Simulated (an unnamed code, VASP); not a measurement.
## C6N in VASP and in the unnamed code

```xyz
14
Lattice="4.9292 0.0000 0.0000 0.6166 3.5587 0.0000 0.0000 0.0000 23.4976" Properties=species:S:1:pos:R:3 pbc="T T T"
C     1.8494    0.5337    4.0000
C     4.3140    0.5337    4.0000
C     0.6172    0.7472    4.6790
C     3.0818    0.7472    4.6790
C     0.6180    1.1741    6.0367
C     3.0827    1.1741    6.0367
C     1.8504    1.3861    6.6976
C     4.3150    1.3861    6.6976
C     1.8509    1.8485    8.1117
C     4.3155    1.8485    8.1117
C     0.6187    2.0567    8.6976
C     3.0833    2.0567    8.6976
N     2.7755    3.8360   11.7976
N     2.7755    3.8360   12.8976
```

Alike in both runs: task single point; functional PBE; dispersion D3(BJ); k mesh 6 × 8 × 1; occupations gaussian, width 0.05 eV; no spin polarisation.

|  | VASP | unnamed code |
| --- | --- | --- |
| version | VASP 6.6.1 | unnamed code |
| potentials or method | VASP PAW PBE potentials, release 64 (C, N) | scalar-relativistic, plane waves, PAW |
| plane-wave cutoff (eV) | 520 | 420 |
| valence electrons in the cell | 58 | 58 |

|  | VASP | unnamed code | unnamed code less VASP |
| --- | --- | --- | --- |
| gap on the k mesh at the Fermi level (eV) | none | none | - |
| rms of the force components (eV/Å) | 0.999 | 0.892 | -0.1069 |
| work function, face that differs most (eV) | 6.86 | 6.86 | +0.005 |

Atom by atom the forces differ by 0.393 eV/Å (rms over components). A gap of «none» marks a metal or a gap that the smearing closes.

Noted on VASP's run: the standard files for N, O and F lose accuracy on very short bonds.

Cost of the runs:

- unnamed code: 34 s of wall time on 1 thread of an Intel Xeon 6975P-C (Granite Rapids), started by `dft run input.yaml --threads 1 --pin off --max-ram 3072MiB --backend cpu --events-out ev --progress --plain --runs-dir out`.

Each time is that of a single run on a host shared with other jobs, which can slow it. A time includes anything else that the run computed. The unnamed code was a development build. These times show the scale of the cost.
